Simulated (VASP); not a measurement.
# SiW6 in VASP: a series of runs, part 2 of 2

VASP 6.6.1.

**3. Single point, PBE+D3(BJ)**

File INCAR:

```
ALGO = Normal
DIPOL = 0.5 0.5 0.318
EDIFF = 1E-6
ENCUT = 520
GGA = PE
IDIPOL = 3
ISIF = 2
ISMEAR = 0
IVDW = 12
LASPH = True
LCHARG = True
LDIPOL = True
LELF = True
LREAL = False
LVACPOTAV = True
LVHAR = True
LWAVE = False
NBANDS = 53
NELM = 60
PREC = Accurate
SIGMA = 0.1
```

File KPOINTS:

```
k-points
0
Gamma
  6 6 1
```

File POSCAR:

```
SiW6
1.0
    4.4682526257      0.0000000000      0.0000000000
   -2.2341263128      3.8696202844      0.0000000000
    0.0000000000      0.0000000000     21.6259061357
W Si
6 1
Direct
    0.6666666667      0.3333333333      0.1849633479
    0.3333333333      0.6666666667      0.2271386095
    0.0000000000      0.0000000000      0.2693138710
    0.6666666667      0.3333333333      0.3085097946
    0.3333333333      0.6666666667      0.3483008428
    0.0000000000      0.0000000000      0.3849968683
    0.6666666667      0.2222222222      0.5005989607
```

Potentials or basis: VASP PAW PBE potentials, release 64 (W_sv, Si).

Run with:

```sh
> cat potpaw_PBE.64/W_sv/POTCAR potpaw_PBE.64/Si/POTCAR > POTCAR
> mpirun -np 1 vasp_std > vasp.out
```

OUTCAR:

```text
EDIFF = 1E-6
   ENCUT = 520
   GGA = PE
   ISIF = 2
   ISMEAR = 0
   IVDW = 12
   LASPH = True
   LREAL = False
   NELM = 60
   PREC = Accurate
 IVDW          = 12

 ion  position               nearest neighbor table
   1  0.667  0.333  0.185-   4 2.67   2 2.74   2 2.74   2 2.74   3 3.16   3 3.16   3 3.16
   2  0.333  0.667  0.227-   5 2.62   3 2.74   3 2.74   3 2.74   1 2.74   1 2.74   1 2.74   4 3.12
                             4 3.12   4 3.12
   3  0.000  0.000  0.269-   6 2.50   4 2.72   4 2.72   4 2.72   2 2.74   2 2.74   2 2.74   5 3.09
                             5 3.09   5 3.09   1 3.16   1 3.16   1 3.16
   4  0.667  0.333  0.309-   1 2.67   3 2.72   3 2.72   3 2.72   5 2.72   5 2.72   5 2.72   6 3.06
                             6 3.06   6 3.06   2 3.12   2 3.12   2 3.12
   5  0.333  0.667  0.348-   2 2.62   6 2.70   6 2.70   6 2.70   4 2.72   4 2.72   4 2.72   3 3.09
                             3 3.09   3 3.09
   6  0.000  0.000  0.385-   3 2.50   5 2.70   5 2.70   5 2.70   4 3.06   4 3.06   4 3.06   7 3.31

   7  0.667  0.222  0.501-   6 3.31

  LATTYP: Found a hexagonal cell.
 ALAT       =     4.4682526257
 C/A-ratio  =     4.8399022945

  Lattice vectors:

 A1 = (   4.4682526257,   0.0000000000,   0.0000000000)
 A2 = (  -2.2341263128,   3.8696202844,   0.0000000000)
 A3 = (   0.0000000000,   0.0000000000,  21.6259061357)

Analysis of symmetry for initial positions (statically):
=====================================================================
 Subroutine PRICEL returns:
 Original cell was already a primitive cell.

 Routine SETGRP: Setting up the symmetry group for a
 hexagonal supercell.

 Subroutine GETGRP returns: Found  1 space group operations
 (whereof  1 operations were pure point group operations)
 out of a pool of 24 trial point group operations.

The static configuration has the point symmetry C_1 .

Analysis of symmetry for dynamics (positions and initial velocities):
=====================================================================
 Subroutine PRICEL returns:
 Original cell was already a primitive cell.

 Routine SETGRP: Setting up the symmetry group for a
 hexagonal supercell.

 Subroutine GETGRP returns: Found  1 space group operations
 (whereof  1 operations were pure point group operations)
 out of a pool of 24 trial point group operations.

The dynamic configuration has the point symmetry C_1 .

 Subroutine INISYM returns: Found  1 space group operations
 (whereof  1 operations are pure point group operations),
 and found     1 'primitive' translations

----------------------------------------------------------------------------------------

                                     Primitive cell

  volume of cell :     373.9215

  direct lattice vectors                    reciprocal lattice vectors
     4.468252626  0.000000000  0.000000000     0.223801133  0.129211644  0.000000000
    -2.234126313  3.869620284  0.000000000     0.000000000  0.258423289  0.000000000
     0.000000000  0.000000000 21.625906136     0.000000000  0.000000000  0.046240837

  length of vectors
     4.468252626  4.468252626 21.625906136     0.258423289  0.258423289  0.046240837

  position of ions in fractional coordinates (direct lattice)
     0.666666667  0.333333333  0.184963348
     0.333333333  0.666666667  0.227138610
     0.000000000  0.000000000  0.269313871
[... 64 lines left out ...]
   number of dos      NEDOS =    301   number of ions     NIONS =      7
   total plane-waves  NPLWV = 209952
   dimension x,y,z NGX =    36 NGY =   36 NGZ =  162
   dimension x,y,z NGXF=    72 NGYF=   72 NGZF=  324
   ions per type =               6   1
   NGX,Y,Z   is equivalent  to a cutoff of  13.39, 13.39, 12.45 a.u.
   NGXF,Y,Z  is equivalent  to a cutoff of  26.79, 26.79, 24.91 a.u.
 SYSTEM =  unknown system
   PREC   = accura    normal or accurate (medium, high low for compatibility)
   ISTART =      0    job   : 0-new  1-cont  2-samecut
   ICHARG =      2    charge: 1-file 2-atom 10-const
   ISPIN  =      1    spin polarized calculation?
   LNONCOLLINEAR =      F non collinear calculations
   LSORBIT =      F    spin-orbit coupling
   LASPH  =      T    aspherical Exc in radial PAW
   ENCUT  =  520.0 eV  38.22 Ry    6.18 a.u.   8.31  8.31 40.21*2*pi/ulx,y,z
   NELM   =     60;   NELMIN=  2; NELMDL= -5     # of ELM steps
   EDIFF  = 0.1E-05   stopping-criterion for ELM
   LREAL  =      F    real-space projection
   EDIFFG = 0.1E-04   stopping-criterion for IOM
   NSW    =      0    number of steps for IOM
   IBRION =     -1    ionic relax: 0-MD 1-quasi-New 2-CG
   NFREE  =      0    steps in history (QN), initial steepest desc. (CG)
   ISIF   =      2    stress and relaxation
   ISYM   =      2    0-nonsym 1-usesym 2-fastsym
   POTIM  = 0.5000    time-step for ionic-motion
   TEBEG  =    0.0;   TEEND  =   0.0 temperature during run
   PSTRESS=    0.0 pullay stress
   NELECT =      88.0000    total number of electrons
   NUPDOWN=      -1.0000    fix difference up-down
   EMIN   =  10.00;   EMAX   =-10.00  energy-range for DOS
   EFERMI =   0.00;   METHOD = LEGACY
   ISMEAR =     0;   SIGMA  =   0.10  broadening in eV -4-tet -1-fermi 0-gaus
   EFERMI_NEDOS =   21; number of points for ismear=-14 and -15
   IALGO  =     38    algorithm
   IMIX   =      4    mixing-type and parameters
     AMIX     =   0.40;   BMIX     =  1.00
     AMIX_MAG =   1.60;   BMIX_MAG =  1.00
  volume/ion in A,a.u.               =      53.42       360.48
  Fermi-wavevector in a.u.,A,eV,Ry     =   1.010747  1.910034 13.899828  1.021609
  Thomas-Fermi vector in A             =   2.143754
   LORBIT       =      0    0 simple, 1 ext, 2 COOP (PROOUT), +10 PAW based schemes
   GGA     = PE    functional components
   LHFCALC =     F    Hartree Fock is set to
   AEXX    =    0.0000 exact exchange contribution
   IVDW    =    12    specifies the selected vdW correction
   LEPSILON=     F    determine dielectric tensor
   LRPA    =     F    only Hartree local field effects (RPA)
 non-spin polarized calculation
 Gauss-broadening in eV      SIGMA  =   0.10
  energy-cutoff  :      520.00
  volume of cell :      373.92
 maximum number of plane-waves:     10113
 NGX is ok and might be reduce to    36

 dipolmoment           0.000000      0.000000     -0.077211 electrons x Angstroem

 number of electron      88.0000001 magnetization

 dipolmoment           0.000000      0.000000      0.046571 electrons x Angstroem

 Free energy of the ion-electron system (eV)
  ---------------------------------------------------
  ext. energy  EPLUGINS =         0.00000000
  ---------------------------------------------------
  free energy    TOTEN  =       -72.93666873 eV

  energy without entropy =      -72.89507827  energy(sigma->0) =      -72.91587350

 E-fermi :   0.3684     XC(G=0):  -5.3199

 val. band max:        0.3580505932   @ k =   0.1667   0.3333   0.0000
 cond. band min:       0.3829065287   @ k =   0.0000   0.5000   0.0000
 fundamental gap:      0.0248559355
 Fermi energy:         0.3683672637

 k-point     1 :       0.0000    0.0000    0.0000
  band No.  band energies     occupation
      1     -73.6516      2.00000
      2     -73.5274      2.00000
      3     -73.5244      2.00000
      4     -73.4297      2.00000
      5     -73.3387      2.00000
      6     -73.2665      2.00000
[... 1109 lines left out ...]
     52       1.8477      0.00000
     53       2.3230      0.00000

------------------------ aborting loop because EDIFF is reached ----------------------------------------

 Edisp (eV)   -2.88762

 E8    (eV) :    -1.5141

  FORCE on cell =-STRESS in cart. coord.  units (eV):
  Direction    XX          YY          ZZ          XY          YZ          ZX
  --------------------------------------------------------------------------------------
  -------------------------------------------------------------------------------------
  Total      -8.61812    -8.27280    -8.31146     0.08798    -0.66214     0.51228
  in kB     -36.92688   -35.44726   -35.61289     0.37698    -2.83713     2.19504
  external pressure =      -36.00 kB  Pullay stress =        0.00 kB

 VOLUME and BASIS-vectors are now :
 -----------------------------------------------------------------------------
  energy-cutoff  :      520.00
  volume of cell :      373.92
      direct lattice vectors                 reciprocal lattice vectors
     4.468252626  0.000000000  0.000000000     0.223801133  0.129211644  0.000000000
    -2.234126313  3.869620284  0.000000000     0.000000000  0.258423289  0.000000000
     0.000000000  0.000000000 21.625906136     0.000000000  0.000000000  0.046240837

 POSITION                                       TOTAL-FORCE (eV/Angst)
 -----------------------------------------------------------------------------------
      2.23413      1.28987      4.00000         0.031402     -0.107345      2.002574
     -0.00000      2.57975      4.91208         0.018461      0.024369     -0.645992
      0.00000      0.00000      5.82416        -0.096560      0.094137     -1.860105
      2.23413      1.28987      6.67180        -0.014331      0.104097      0.258472
     -0.00000      2.57975      7.53232         0.062555      0.012807      0.937379
      0.00000      0.00000      8.32591        -0.199812      0.122203      1.403292
      2.48236      0.85992     10.82591         0.198284     -0.250268     -2.095619
 -----------------------------------------------------------------------------------
    total drift:                                0.000039     -0.000031     -0.000516

  FREE ENERGIE OF THE ION-ELECTRON SYSTEM (eV)
  ---------------------------------------------------
  free  energy   TOTEN  =       -75.8242867203 eV

  energy  without entropy=      -75.7826962579  energy(sigma->0) =      -75.80349149

 vacuum level on the upper side and lower side of the slab         4.789         4.301
```

It took 12 min on 1 thread of Intel Xeon 6975P-C (Granite Rapids), shared host; peak memory 0.65 GiB.

Results:

```
Free energy                : -75.8243 eV
Largest force              : 2.120 eV/Å
Band gap on the k mesh     : zero (bands 44 and 45 overlap by 0.03 eV)
Dispersion energy per atom : -0.413 eV
```

Forces in eV/Å, atoms in the order of the input:
```
W    0.031 -0.107  2.003
W    0.018  0.024 -0.646
W   -0.097  0.094 -1.860
W   -0.014  0.104  0.258
W    0.063  0.013  0.937
W   -0.200  0.122  1.403
Si   0.198 -0.250 -2.096
```

Levels at points of the mesh, in eV from the Fermi level:
```
           k point  band 41  band 42  band 43  band 44  band 45  band 46  band 47  band 48
(0.00, 0.00, 0.00)    -1.09    -1.07    -0.80    -0.42     0.88     1.08     1.60     1.62
(0.50, 0.00, 0.00)    -1.11    -0.75    -0.16    -0.02     0.17     0.28     0.72     1.08
(0.00, 0.50, 0.00)    -1.03    -0.70    -0.07     0.01     0.17     0.28     0.60     1.05
(0.50, 0.50, 0.00)    -1.18    -0.77    -0.20     0.02     0.13     0.24     0.70     1.10
```

Caveat: spin-orbit coupling is left out, which moves the levels of the heavy elements.

**4. Single point, PBE+D3(BJ)**

File INCAR:

```
SYSTEM = SiW6
PREC = Accurate
ENCUT = 520
EDIFF = 1E-6
ISMEAR = 0
SIGMA = 0.1
LREAL = .FALSE.
LASPH = .TRUE.
NELM = 80
ALGO = Normal
ISIF = 2
LWAVE = .FALSE.
LCHARG = .TRUE.
LDIPOL = .TRUE.
IDIPOL = 3
DIPOL = 0.5 0.5 0.318
GGA = PE
IVDW = 12
LELF = .TRUE.
LVHAR = .TRUE.
LVACPOTAV = .TRUE.
NBANDS = 53
```

File KPOINTS:

```
Automatic mesh
0
G
  6 6 1
  0 0 0
```

Edit POSCAR of step 3 so:

```diff
@@ -14,2 +14,2 @@
     0.0000000000      0.0000000000      0.3849968683
-    0.6666666667      0.2222222222      0.5005989607
+    0.2222222222      0.8888888889      0.5005989607
```

Run with:

```sh
> cat potpaw_PBE.64/W_sv/POTCAR potpaw_PBE.64/Si/POTCAR > POTCAR
> mpirun -np 1 vasp_std > vasp.out
```

Run time: 9.4 min. Hardware: 1 thread of Intel Xeon 6975P-C (Granite Rapids), shared host; peak memory 0.65 GiB.

The run converged. Its results:

* Free energy: -76.2223 eV
* Largest force: 2.105 eV/Å
* Band gap on the k mesh: zero (bands 44 and 45 overlap by 0.39 eV)
* Dispersion energy per atom: -0.408 eV

Forces in eV/Å, atoms in the order of the input:
```
W    0.080 -0.071  2.102
W   -0.077  0.025 -0.725
W    0.152 -0.023 -2.051
W   -0.237  0.177 -0.321
W   -0.355  0.192  1.003
W    0.508 -0.277  2.011
Si  -0.071 -0.024 -2.019
```

Levels at points of the mesh, in eV from the Fermi level:
| k point | band 41 | band 42 | band 43 | band 44 | band 45 | band 46 | band 47 | band 48 |
| --- | --- | --- | --- | --- | --- | --- | --- | --- |
| (0.00, 0.00, 0.00) | -1.13 | -1.08 | -0.99 | -0.44 | 0.76 | 1.23 | 1.52 | 1.61 |
| (0.50, 0.00, 0.00) | -0.96 | -0.72 | -0.30 | 0.08 | 0.24 | 0.35 | 0.72 | 0.96 |
| (0.00, 0.50, 0.00) | -0.96 | -0.70 | -0.25 | 0.08 | 0.27 | 0.45 | 0.65 | 1.08 |
| (0.50, 0.50, 0.00) | -1.28 | -0.77 | -0.29 | 0.02 | 0.11 | 0.26 | 0.65 | 1.31 |

Caveat: spin-orbit coupling is left out, which moves the levels of the heavy elements.

**5. Single point, PBE+D3(BJ)**

File INCAR:

```
SYSTEM = SiW6
  ALGO = Normal
  DIPOL = 0.5 0.5 0.318
  EDIFF = 1E-6
  ENCUT = 520
  GGA = PE
  IDIPOL = 3
  ISIF = 2
  ISMEAR = 0
  IVDW = 12
  LASPH = .TRUE.
  LCHARG = .TRUE.
  LDIPOL = .TRUE.
  LELF = .TRUE.
  LREAL = .FALSE.
  LVACPOTAV = .TRUE.
  LVHAR = .TRUE.
  LWAVE = .FALSE.
  NBANDS = 53
  NELM = 80
  PREC = Accurate
  SIGMA = 0.1
```

File KPOINTS:

```
k-points
0
G
  6 6 1
  0 0 0
```

Edit POSCAR of step 4 so:

```diff
@@ -14,2 +14,2 @@
     0.0000000000      0.0000000000      0.3849968683
-    0.2222222222      0.8888888889      0.5005989607
+    0.0000000000      0.2222222222      0.5005989607
```

Run with:

```sh
> cat potpaw_PBE.64/W_sv/POTCAR potpaw_PBE.64/Si/POTCAR > POTCAR
> mpirun -np 1 vasp_std > vasp.out
```

Wall time 15 min (1 thread of Intel Xeon Platinum 8259CL at 2.50GHz (Skylake/Cascade Lake), shared host); peak memory 0.67 GiB.

The run converged. Its results:

```
Free energy                : -76.1923 eV
Largest force              : 2.326 eV/Å
Band gap on the k mesh     : zero (bands 44 and 45 overlap by 0.30 eV)
Dispersion energy per atom : -0.408 eV
```

Forces on the atoms (eV/Å):
```
W    0.012  0.087  2.076
W    0.063 -0.077 -0.637
W   -0.174  0.157 -2.314
W   -0.018 -0.170 -0.231
W    0.093 -0.326  0.903
W    0.000  0.222  1.913
Si   0.023  0.108 -1.709
```

Levels at points of the mesh, in eV from the Fermi level:
| k point | band 41 | band 42 | band 43 | band 44 | band 45 | band 46 | band 47 | band 48 |
| --- | --- | --- | --- | --- | --- | --- | --- | --- |
| (0.00, 0.00, 0.00) | -1.15 | -1.08 | -1.07 | -0.42 | 0.77 | 0.95 | 1.39 | 1.60 |
| (0.50, 0.00, 0.00) | -1.02 | -0.75 | -0.21 | 0.06 | 0.28 | 0.47 | 0.60 | 0.99 |
| (0.00, 0.50, 0.00) | -1.25 | -0.76 | -0.22 | 0.03 | 0.13 | 0.28 | 0.64 | 1.17 |
| (0.50, 0.50, 0.00) | -0.95 | -0.79 | -0.27 | 0.03 | 0.24 | 0.32 | 0.70 | 0.85 |

Caveat: spin-orbit coupling is left out, which moves the levels of the heavy elements.

**6. Overview**

```tsv
cell	gap on the mesh (eV)	largest force (eV/Å)
as given, atomic positions A	none	2.12
as given, atomic positions B	none	2.12
as given, atomic positions C	none	2.10
as given, atomic positions D	none	2.33
```

Alike in all rows: task single point; level PBE+D3(BJ); potentials or basis VASP PAW PBE potentials, release 64 (W_sv, Si); no spin polarisation; k mesh 6 × 6 × 1; cutoff (eV) 520; smearing gaussian 0.1 eV.

Caveats: spin-orbit coupling is left out, which moves the levels of the heavy elements.

Total energies depend on the potentials used, so only differences within one code and one set of settings carry meaning.

The gap in the log of VASP goes by the Fermi energy; the results here count the filled bands.